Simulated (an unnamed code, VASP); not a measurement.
## Hf3TiN4 in VASP and in the unnamed code

```
Hf Ti N
1.0
     4.49046    0.00000    0.00000
     0.00000    4.49046    0.00000
     0.00000    0.00000    4.49046
Hf Ti N
3 1 4
Cartesian
  2.2452 0.0000 0.0000
  0.0000 0.0000 2.2452
  0.0000 2.2452 0.0000
  2.2452 2.2452 2.2452
  0.0000 2.2452 2.2452
  2.2452 2.2452 0.0000
  0.0000 0.0000 0.0000
  2.2452 0.0000 2.2452
```

Alike in both runs: task relaxation of cell and atoms; functional PBE; k mesh 8 × 8 × 8; occupations gaussian, width 0.1 eV; no spin polarisation.

```csv
,VASP,unnamed code
version,VASP 6.6.1,unnamed code
potentials or method,"VASP PAW PBE potentials, release 64 (Hf_pv, Ti_sv, N), cutoff 600 eV","scalar-relativistic, plane waves, PAW"
valence electrons in the cell,62,110
```

The unnamed code gave:

```
gap on the k mesh at the Fermi level, each at its own relaxed structure (eV) : none
relaxed volume (Å³/atom)                                                     : 11.32
relaxed cell length with the largest relative difference (Å)                 : 4.490
```

Which values does VASP return?

gap on the k mesh at the Fermi level, each at its own relaxed structure (eV): none; relaxed volume (Å³/atom): 11.24; relaxed cell length with the largest relative difference (Å): 4.480.

A gap of «none» marks a metal or a gap that the smearing closes. VASP's potentials hold 62 valence electrons a cell and the unnamed code's 110, so a difference there can come from the potentials and not from the codes.

Neither program's run includes spin-orbit coupling.

Run times:

- unnamed code: 66 s of wall time on 1 thread of an AMD EPYC (Zen 3), started by `dft run input.yaml --threads 1 --pin off --max-ram 2560MiB --backend cpu --events-out ev --progress --plain --runs-dir out`.

Each time is that of a single run on a host shared with other jobs, which can slow it. The unnamed code's time covers its whole relaxation, of 2 steps. The unnamed code was a development build.
